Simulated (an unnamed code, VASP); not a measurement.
## One calculation of Ru, two programs

The input POSCAR:

```
Ru
1.0
   -1.3516853734      2.3411877425      0.0000000000
    0.0000000000      0.0000000000      4.2640821151
    4.0550561201      2.3411877425      0.0000000000
Ru
4
Direct
    0.5000000000      0.2500000000      0.1666666670
    0.0000000000      0.2500000000      0.6666666670
    0.0000000000      0.7500000000      0.3333333330
    0.5000000000      0.7500000000      0.8333333330
```

File INCAR.step1:

```
PREC = Accurate ; ENCUT = 520
ISMEAR = -1 ; SIGMA = 0.08
LREAL = F ; LASPH = T
NELM = 100 ; NBANDS = 36
GGA = PE ; ALGO = Normal
EDIFF = 1E-4 ; LWAVE = T
LCHARG = F
```

File INCAR.step2:

```
PREC = Accurate ; ENCUT = 520
EDIFF = 1E-6 ; ISMEAR = -1
SIGMA = 0.08 ; LREAL = F
LASPH = T ; NELM = 100
ALGO = Normal ; ISIF = 2
LWAVE = F ; LCHARG = F
METAGGA = R2SCAN ; LMIXTAU = T
NBANDS = 36 ; ISTART = 1
```

Contents of KPOINTS:

```
regular mesh
0
Gamma
  12 8 7
```

Input for the unnamed code:

```yaml
crystal:
  lattice:
    - [-1.3516853734, 2.3411877425, 0.0]
    - [0.0, 0.0, 4.2640821151]
    - [4.0550561201, 2.3411877425, 0.0]
  atoms:
    - { symbol: Ru, position: [0.5, 0.25, 0.166666667] }
    - { symbol: Ru, position: [0.0, 0.25, 0.666666667] }
    - { symbol: Ru, position: [0.0, 0.75, 0.333333333] }
    - { symbol: Ru, position: [0.5, 0.75, 0.833333333] }
kpoints:
  mp_grid: { grid: [12, 8, 7] }
scf:
  occupations: { method: fermi_dirac, width: 0.08 }
hamiltonian:
  xc: r2scan
  pseudopotentials: { kind: paw }
output:
  forces: true
  stress: true
  eigenvalues: true
  write_density: true
  write_potential: true
  elf: true
  volumetric_format: npy
```

Alike in both runs: task single point; functional r2SCAN; k mesh 12 × 8 × 7; occupations fermi-dirac, width 0.08 eV; no spin polarisation.

|  | VASP | unnamed code |
| --- | --- | --- |
| version | VASP 6.6.1 | unnamed code |
| potentials or method | VASP PAW PBE potentials, release 64 (Ru_pv) | PAW with the unnamed code's default frozen-core files, scalar-relativistic |
| plane-wave cutoff (eV) | 520 | 500 |
| valence electrons in the cell | 56 | 64 |

|  | VASP | unnamed code | unnamed code less VASP |
| --- | --- | --- | --- |
| pressure (GPa) | 1.6 | 0.0 | -1.55 |
| traceless stress, the component that is largest in VASP (GPa) | 0.13 | 0.13 | 0.000 |

VASP's potentials were made for PBE, not for r2SCAN. The functional is the same, so the differences come from potentials, cutoffs and numerics. VASP's potentials hold 56 valence electrons a cell and the unnamed code's 64, so a difference there can come from the potentials and not from the codes.

Time and hardware:

|  | unnamed code | VASP |
| --- | --- | --- |
| wall time | 16 s | not given |
| run on | 2 threads | 1 core |
| processor | Arm Neoverse V2 | Intel Xeon 6975P-C (Granite Rapids) |
| launch command | `dft run input.yaml --threads 2 --pin off --max-ram 4096MiB --backend cpu --events-out ev --progress --plain --runs-dir out` | `mpirun -np 1 vasp_std > vasp.out` |

Each run was timed once on a host shared with other jobs, which can slow it. A run may also have computed things that aren't shown. The unnamed code was a development build. These times show the scale of the cost.
